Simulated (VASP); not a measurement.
# ZrB2 (P6/mmm) in VASP: notebook

The runs below take ZrB2 through single point, relaxation of cell and atoms, with PBEsol.

All numbers are computed with VASP 6.6.1; they aren't measurements. Logs are shortened: lines on timing, memory, paths and dates and some standing lists are left out, and cuts for length are marked.

## 1. The cell of the first run

The structure is hexagonal, space group P6/mmm (No. 191). The conventional cell has a = 3.155 Å, b = 3.155 Å, c = 3.507 Å, α = 90.00°, β = 90.00°, γ = 120.00°. Within 3.3 Å of Zr (site symmetry 6/mmm) lie 12 B at 2.53 Å and 6 Zr at 3.15 Å. B (site symmetry -6m2) has 3 B at 1.82 Å within 2.4 Å.

## 2. Single point, PBEsol

Contents of INCAR:

```
SYSTEM = ZrB2
PREC     = Accurate       ! precision mode
ENCUT    = 500            ! plane-wave cutoff, eV
EDIFF    = 1E-6           ! SCF threshold, eV
ISMEAR   = 0              ! smearing method
SIGMA    = 0.05           ! smearing width, eV
LREAL    = .False.        ! projectors in reciprocal space
LASPH    = .True.         ! aspherical terms in the spheres
NELM     = 120            ! most SCF steps
ALGO     = Normal         ! electronic algorithm
ISIF     = 2              ! what is computed and relaxed
LWAVE    = .False.        ! write WAVECAR
LCHARG   = .False.        ! write CHGCAR
GGA      = PS             ! functional
NBANDS   = 16             ! bands
GGA_COMPAT= .False.
```

Contents of KPOINTS:

```
regular mesh
0
Gamma
  12 12 10
  0 0 0
```

Contents of POSCAR:

```
ZrB2
1.0
    3.1547058332      0.0000000000      0.0000000000
   -1.5773529166      2.7320553930      0.0000000000
    0.0000000000      0.0000000000      3.5073761445
Zr B
1 2
Direct
    0.0000000000      0.0000000000      0.0000000000
    0.3333333333      0.6666666667      0.5000000000
    0.6666666667      0.3333333333      0.5000000000
```

Potentials or basis: VASP PAW PBE potentials, release 64 (Zr_sv, B).

Command:

```sh
$ cat potpaw_PBE.64/Zr_sv/POTCAR potpaw_PBE.64/B/POTCAR > POTCAR
$ mpirun -np 1 vasp_std > vasp.out
```

OUTCAR:

```text
SYSTEM = ZrB2
   PREC = Accurate
   ENCUT = 500
   EDIFF = 1E-6
   ISMEAR = 0
   LREAL = .False.
   LASPH = .True.
   NELM = 120
   ISIF = 2
   GGA = PS

 ion  position               nearest neighbor table
   1  0.000  0.000  0.000-   2 2.53   3 2.53   2 2.53   3 2.53   2 2.53   2 2.53   3 2.53   3 2.53
                             3 2.53   3 2.53   2 2.53   2 2.53
   2  0.333  0.667  0.500-   3 1.82   3 1.82   3 1.82   1 2.53   1 2.53   1 2.53   1 2.53   1 2.53
                             1 2.53
   3  0.667  0.333  0.500-   2 1.82   2 1.82   2 1.82   1 2.53   1 2.53   1 2.53   1 2.53   1 2.53
                             1 2.53

  LATTYP: Found a hexagonal cell.
 ALAT       =     3.1547058332
 C/A-ratio  =     1.1117918215

  Lattice vectors:

 A1 = (   3.1547058332,   0.0000000000,   0.0000000000)
 A2 = (  -1.5773529166,   2.7320553930,   0.0000000000)
 A3 = (   0.0000000000,   0.0000000000,   3.5073761445)

Analysis of symmetry for initial positions (statically):
=====================================================================
 Subroutine PRICEL returns:
 Original cell was already a primitive cell.

 Routine SETGRP: Setting up the symmetry group for a
 hexagonal supercell.

 Subroutine GETGRP returns: Found 24 space group operations
 (whereof 24 operations were pure point group operations)
 out of a pool of 24 trial point group operations.

The static configuration has the point symmetry D_6h.

Analysis of symmetry for dynamics (positions and initial velocities):
=====================================================================
 Subroutine PRICEL returns:
 Original cell was already a primitive cell.

 Routine SETGRP: Setting up the symmetry group for a
 hexagonal supercell.

 Subroutine GETGRP returns: Found 24 space group operations
 (whereof 24 operations were pure point group operations)
 out of a pool of 24 trial point group operations.

The dynamic configuration has the point symmetry D_6h.

 Subroutine INISYM returns: Found 24 space group operations
 (whereof 24 operations are pure point group operations),
 and found     1 'primitive' translations

----------------------------------------------------------------------------------------

                                     Primitive cell

  volume of cell :      30.2295

  direct lattice vectors                    reciprocal lattice vectors
     3.154705833  0.000000000  0.000000000     0.316986766  0.183012395  0.000000000
    -1.577352917  2.732055393  0.000000000     0.000000000  0.366024789  0.000000000
     0.000000000  0.000000000  3.507376144     0.000000000  0.000000000  0.285113418
[... 90 lines left out ...]
   IBRION =     -1    ionic relax: 0-MD 1-quasi-New 2-CG
   NFREE  =      0    steps in history (QN), initial steepest desc. (CG)
   ISIF   =      2    stress and relaxation
   ISYM   =      2    0-nonsym 1-usesym 2-fastsym
   POTIM  = 0.5000    time-step for ionic-motion
   TEBEG  =    0.0;   TEEND  =   0.0 temperature during run
   PSTRESS=    0.0 pullay stress
   NELECT =      18.0000    total number of electrons
   NUPDOWN=      -1.0000    fix difference up-down
   EMIN   =  10.00;   EMAX   =-10.00  energy-range for DOS
   EFERMI =   0.00;   METHOD = LEGACY
   ISMEAR =     0;   SIGMA  =   0.05  broadening in eV -4-tet -1-fermi 0-gaus
   EFERMI_NEDOS =   21; number of points for ismear=-14 and -15
   IALGO  =     38    algorithm
   IMIX   =      4    mixing-type and parameters
     AMIX     =   0.40;   BMIX     =  1.00
     AMIX_MAG =   1.60;   BMIX_MAG =  1.00
  volume/ion in A,a.u.               =      10.08        68.00
  Fermi-wavevector in a.u.,A,eV,Ry     =   1.377280  2.602681 25.808877  1.896899
  Thomas-Fermi vector in A             =   2.502447
   LORBIT       =      0    0 simple, 1 ext, 2 COOP (PROOUT), +10 PAW based schemes
   GGA     = PS    functional components
   LHFCALC =     F    Hartree Fock is set to
   AEXX    =    0.0000 exact exchange contribution
   IVDW    =     0    specifies the selected vdW correction
   LEPSILON=     F    determine dielectric tensor
   LRPA    =     F    only Hartree local field effects (RPA)
 non-spin polarized calculation
 Gauss-broadening in eV      SIGMA  =   0.05
  energy-cutoff  :      500.00
  volume of cell :       30.23
 maximum number of plane-waves:       786
 NGX is ok and might be reduce to    24
   NGX = 11   NGY = 11   NGZ = 13

 number of electron      18.0000000 magnetization

 Free energy of the ion-electron system (eV)
  ---------------------------------------------------
  ext. energy  EPLUGINS =         0.00000000
  ---------------------------------------------------
  free energy    TOTEN  =       -26.40300712 eV

  energy without entropy =      -26.40243093  energy(sigma->0) =      -26.40271902

 E-fermi :  10.7082     XC(G=0): -12.6178

 val. band max:       10.6984195826   @ k =   0.0833   0.0833   0.3000
 cond. band min:      10.7464009906   @ k =   0.0833   0.0833   0.3000
 fundamental gap:      0.0479814080
 Fermi energy:        10.7082146627

 k-point     1 :       0.0000    0.0000    0.0000
  band No.  band energies     occupation
      1     -37.8309      2.00000
      2     -16.0650      2.00000
      3     -15.4811      2.00000
      4     -15.4811      2.00000
      5      -2.1562      2.00000
      6       7.9433      2.00000
[... 433 lines left out ...]
      3     -15.9587      2.00000
      4     -15.6492      2.00000
      5      -0.0873      2.00000
      6       4.1433      2.00000
[... 8 lines left out ...]
     15      18.5519      0.00000
     16      21.3269      0.00000

 [... further k-points ...]

------------------------ aborting loop because EDIFF is reached ----------------------------------------

  FORCE on cell =-STRESS in cart. coord.  units (eV):
  Direction    XX          YY          ZZ          XY          YZ          ZX
  --------------------------------------------------------------------------------------
  -------------------------------------------------------------------------------------
  Total        0.0611412      0.0611412      0.0682228      0.0000000      0.0000000      0.0000000
  in kB        3.2405129      3.2405129      3.6158428      0.0000000      0.0000000      0.0000000
  external PRESSURE =       3.3656228 kB  Pullay stress =       0.0000000 kB

 VOLUME and BASIS-vectors are now :
 -----------------------------------------------------------------------------
  energy-cutoff  :      500.00
  volume of cell :       30.23
      direct lattice vectors                 reciprocal lattice vectors
     3.154705833  0.000000000  0.000000000     0.316986766  0.183012395  0.000000000
    -1.577352917  2.732055393  0.000000000     0.000000000  0.366024789  0.000000000
     0.000000000  0.000000000  3.507376144     0.000000000  0.000000000  0.285113418

 POSITION                                       TOTAL-FORCE (eV/Angst)
 -----------------------------------------------------------------------------------
      0.00000      0.00000      0.00000        -0.000000      0.000000      0.000000
     -0.00000      1.82137      1.75369        -0.000000      0.000000      0.000000
      1.57735      0.91069      1.75369         0.000000     -0.000000      0.000000
 -----------------------------------------------------------------------------------
    total drift:                               -0.000000      0.000000      0.000000

  FREE ENERGIE OF THE ION-ELECTRON SYSTEM (eV)
  ---------------------------------------------------
  free  energy   TOTEN  =       -26.4030071157 eV

  energy  without entropy=      -26.4024309334  energy(sigma->0) =      -26.40271902
```

OSZICAR:

```text
N       E                     dE             d eps       ncg     rms          rms(c)
DAV:   1     0.997632777948E+02    0.99763E+02   -0.94889E+03  3656   0.109E+03
DAV:   2    -0.249844068168E+02   -0.12475E+03   -0.12051E+03  4776   0.287E+02
DAV:   3    -0.289144430266E+02   -0.39300E+01   -0.39139E+01  5544   0.439E+01
DAV:   4    -0.289706766710E+02   -0.56234E-01   -0.56226E-01  4568   0.478E+00
DAV:   5    -0.289714999552E+02   -0.82328E-03   -0.82327E-03  5304   0.433E-01    0.230E+01
DAV:   6    -0.264608056526E+02    0.25107E+01   -0.54029E+00  4768   0.158E+01    0.953E+00
DAV:   7    -0.264065444059E+02    0.54261E-01   -0.60257E-01  5040   0.491E+00    0.338E+00
DAV:   8    -0.264071339770E+02   -0.58957E-03   -0.99409E-02  4328   0.252E+00    0.412E-01
DAV:   9    -0.264033737999E+02    0.37602E-02   -0.19494E-02  4464   0.104E+00    0.210E-01
DAV:  10    -0.264030025183E+02    0.37128E-03   -0.17828E-03  4280   0.389E-01    0.342E-02
DAV:  11    -0.264030091476E+02   -0.66292E-05   -0.61277E-05  4784   0.729E-02    0.111E-02
DAV:  12    -0.264030073461E+02    0.18014E-05   -0.28935E-06  4328   0.153E-02    0.622E-03
DAV:  13    -0.264030071157E+02    0.23047E-06   -0.37924E-07  2392   0.582E-03
   1 F= -.26403007E+02 E0= -.26402719E+02  d E =-.576182E-03
```

It took 27 s on 1 thread of Intel Xeon (Emerald Rapids), shared host; peak memory 0.18 GiB.

Results:

```
Free energy            : -26.4030 eV
Pressure               : 0.3 GPa
Band gap on the k mesh : zero (bands 9 and 10 overlap by 1.14 eV)
```

Caveat: the PAW data sets were made with another functional, which shifts forces and pressure a little.

## 3. Relaxation of cell and atoms, PBEsol

This run uses another cell than the first one, of 10.39 Å³/atom.

Contents of INCAR:

```
PREC = Accurate ; ENCUT = 500
EDIFF = 1E-7 ; ISMEAR = 0
SIGMA = 0.05 ; LREAL = F
LASPH = T ; NELM = 120
ALGO = Normal ; ISIF = 3
LWAVE = F ; LCHARG = F
GGA = PS ; IBRION = 2
NSW = 80 ; EDIFFG = -0.01
GGA_COMPAT = F ; NELMIN = 4
```

Contents of KPOINTS:

```
regular mesh
0
Gamma
  12 12 10
```

Contents of POSCAR:

```
ZrB2
1.0
    3.2154564201      0.0000000000      0.0000000000
   -1.6077282101      2.7846669447      0.0000000000
    0.0000000000      0.0000000000      3.4815742278
Zr B
1 2
Direct
    0.0000000000      0.0000000000      0.0000000000
    0.3333333333      0.6666666667      0.5000000000
    0.6666666667      0.3333333333      0.5000000000
```

Potentials or basis: VASP PAW PBE potentials, release 64 (Zr_sv, B).

Command:

```sh
$ cat potpaw_PBE.64/Zr_sv/POTCAR potpaw_PBE.64/B/POTCAR > POTCAR
$ mpirun -np 1 vasp_std > vasp.out
```

OUTCAR:

```text
PREC = Accurate
   ENCUT = 500
   EDIFF = 1E-7
   ISMEAR = 0
   LREAL = F
   LASPH = T
   NELM = 120
   ISIF = 3
   GGA = PS
   IBRION = 2
   NSW = 80
   EDIFFG = -0.01
   NELMIN = 4

 ion  position               nearest neighbor table
   1  0.000  0.000  0.000-   2 2.54   3 2.54   2 2.54   3 2.54   3 2.54   3 2.54   2 2.54   2 2.54
                             3 2.54   3 2.54   2 2.54   2 2.54
   2  0.333  0.667  0.500-   3 1.86   3 1.86   3 1.86   1 2.54   1 2.54   1 2.54   1 2.54   1 2.54
                             1 2.54
   3  0.667  0.333  0.500-   2 1.86   2 1.86   2 1.86   1 2.54   1 2.54   1 2.54   1 2.54   1 2.54
                             1 2.54

  LATTYP: Found a hexagonal cell.
 ALAT       =     3.2154564201
 C/A-ratio  =     1.0827620633

  Lattice vectors:

 A1 = (   3.2154564201,   0.0000000000,   0.0000000000)
 A2 = (  -1.6077282101,   2.7846669447,   0.0000000000)
 A3 = (   0.0000000000,   0.0000000000,   3.4815742278)

Analysis of symmetry for initial positions (statically):
=====================================================================
 Subroutine PRICEL returns:
 Original cell was already a primitive cell.

 Routine SETGRP: Setting up the symmetry group for a
 hexagonal supercell.

 Subroutine GETGRP returns: Found 24 space group operations
 (whereof 24 operations were pure point group operations)
[... 315 lines left out ...]

 number of electron      18.0000000 magnetization

 Free energy of the ion-electron system (eV)
  ---------------------------------------------------
  ext. energy  EPLUGINS =         0.00000000
  ---------------------------------------------------
  free energy    TOTEN  =       -26.40363414 eV

  energy without entropy =      -26.40305660  energy(sigma->0) =      -26.40334537

 E-fermi :  10.6909     XC(G=0): -12.6104

 val. band max:       10.6814651740   @ k =   0.0833   0.0833   0.3000
 cond. band min:      10.7287597653   @ k =   0.0833   0.0833   0.3000
 fundamental gap:      0.0472945913
 Fermi energy:        10.6908777321

 k-point     1 :       0.0000    0.0000    0.0000
  band No.  band energies     occupation
      1     -37.8534      2.00000
      2     -16.0866      2.00000
      3     -15.5050      2.00000
      4     -15.5050      2.00000
      5      -2.1664      2.00000
      6       7.9299      2.00000
      7       7.9299      2.00000
      8       7.9484      2.00000
      9       8.3046      2.00000
     10      14.0615      0.00000
     11      14.0615      0.00000
     12      14.8923      0.00000
     13      14.8923      0.00000
[... 354 lines left out ...]
  band No.  band energies     occupation
      1     -37.7581      2.00000
      2     -16.2602      2.00000
      3     -15.9809      2.00000
      4     -15.6723      2.00000
      5      -0.0999      2.00000
      6       4.1299      2.00000
      7       7.0382      2.00000
      8       7.5558      2.00000
      9       8.3075      2.00000
     10      12.8501      0.00000
     11      13.2446      0.00000
     12      14.2759      0.00000
     13      14.9407      0.00000

 [... further k-points ...]

------------------------ aborting loop because EDIFF is reached ----------------------------------------

  FORCE on cell =-STRESS in cart. coord.  units (eV):
  Direction    XX          YY          ZZ          XY          YZ          ZX
  --------------------------------------------------------------------------------------
  -------------------------------------------------------------------------------------
  Total       -0.0152624     -0.0152624     -0.0074857      0.0000000      0.0000000      0.0000000
  in kB       -0.8076623     -0.8076623     -0.3961284      0.0000000      0.0000000      0.0000000
  external PRESSURE =      -0.6704843 kB  Pullay stress =       0.0000000 kB
[... 18 lines left out ...]
  FREE ENERGIE OF THE ION-ELECTRON SYSTEM (eV)
  ---------------------------------------------------
  free  energy   TOTEN  =       -26.4036341421 eV

  energy  without entropy=      -26.4030565959  energy(sigma->0) =      -26.40334537

 reached required accuracy - stopping structural energy minimisation
```

OSZICAR:

```text
N       E                     dE             d eps       ncg     rms          rms(c)
DAV:   1     0.105847411065E+03    0.10585E+03   -0.96599E+03  2964   0.133E+03
DAV:   2    -0.232832860919E+02   -0.12913E+03   -0.12455E+03  3399   0.333E+02
[... 46 lines left out ...]
DAV:   1    -0.264036467424E+02   -0.17783E-04   -0.84054E-04  3224   0.294E-01    0.349E-02
DAV:   2    -0.264036368965E+02    0.98459E-05   -0.23304E-05  3319   0.479E-02    0.141E-02
DAV:   3    -0.264036336542E+02    0.32424E-05   -0.94516E-06  4261   0.275E-02    0.423E-03
DAV:   4    -0.264036339127E+02   -0.25849E-06   -0.42725E-07  3521   0.607E-03    0.151E-03
DAV:   5    -0.264036340571E+02   -0.14448E-06   -0.91344E-08  1926   0.298E-03    0.108E-03
DAV:   6    -0.264036341421E+02   -0.84965E-07   -0.29802E-08  1572   0.171E-03
   5 F= -.26403634E+02 E0= -.26403345E+02  d E =-.356682E-02
```

CONTCAR:

```text
ZrB2
   1.00000000000000
     3.1562266072042902    0.0000000000010599    0.0000000000000000
    -1.5781133036503061    2.7333724220631286    0.0000000000000000
     0.0000000000000000    0.0000000000000000    3.5094379529536548
  Zr              B
     1     2
Direct
     0.0000000000000000    0.0000000000000000    0.0000000000000000
     0.3333333332999970    0.6666666667000030    0.5000000000000000
     0.6666666667000030    0.3333333332999970    0.5000000000000000

  0.00000000E+00  0.00000000E+00  0.00000000E+00
  0.00000000E+00  0.00000000E+00  0.00000000E+00
  0.00000000E+00  0.00000000E+00  0.00000000E+00
```

Run time: 86 s. Hardware: 1 thread of Intel Xeon (Emerald Rapids), shared host; peak memory 0.18 GiB.

Results:

```yaml
Free_energy: -26.4036 eV
Relaxed_volume: 10.09 Å³/atom
Relaxed_cell: a = 3.156 Å, b = 3.156 Å, c = 3.509 Å, α = 90.00°, β = 90.00°, γ = 120.00°
Space_group_after_relaxing_to_0.1_Å: P6/mmm (No. 191)
Energy_gained_by_relaxing: 12.4 meV/atom
Ionic_steps: 5
Pressure_after_relaxing: -0.1 GPa
Band_gap_on_the_k_mesh: zero (bands 9 and 10 overlap by 1.14 eV)
```

Step by step:
```csv
step,energy change (eV),largest force (eV/Å),pressure (GPa),volume (Å³)
1,0.0000,0.0000,-7.26,31.17
2,0.0016,0.0000,10.78,29.09
3,-0.0336,0.0000,1.07,30.12
4,-0.0371,0.0000,-0.11,30.28
5,-0.0371,0.0000,-0.07,30.28
```

Final structure:
```
Zr B
1.0
     3.15623    0.00000    0.00000
    -1.57811    2.73337    0.00000
     0.00000    0.00000    3.50944
Zr B
1 2
Direct
  0.00000 0.00000 0.00000
  0.33333 0.66667 0.50000
  0.66667 0.33333 0.50000
```

Levels at points of the mesh, in eV from the Fermi level:
```tsv
k point	band 6	band 7	band 8	band 9	band 10	band 11	band 12	band 13
(0.00, 0.00, 0.00)	-2.76	-2.76	-2.74	-2.39	3.37	3.37	4.20	4.20
(0.50, 0.00, 0.00)	-8.55	-4.03	-3.15	-2.85	2.20	2.25	4.94	5.03
(0.00, 0.00, 0.50)	-7.11	-1.04	-1.04	0.20	0.20	0.68	0.68	1.80
(0.50, 0.00, 0.50)	-7.06	-4.76	-4.29	-2.04	3.75	4.07	5.33	6.35
```

Caveat: the PAW data sets were made with another functional, which shifts forces and pressure a little.

The gap in the log of VASP goes by the Fermi energy; the results here count the filled bands.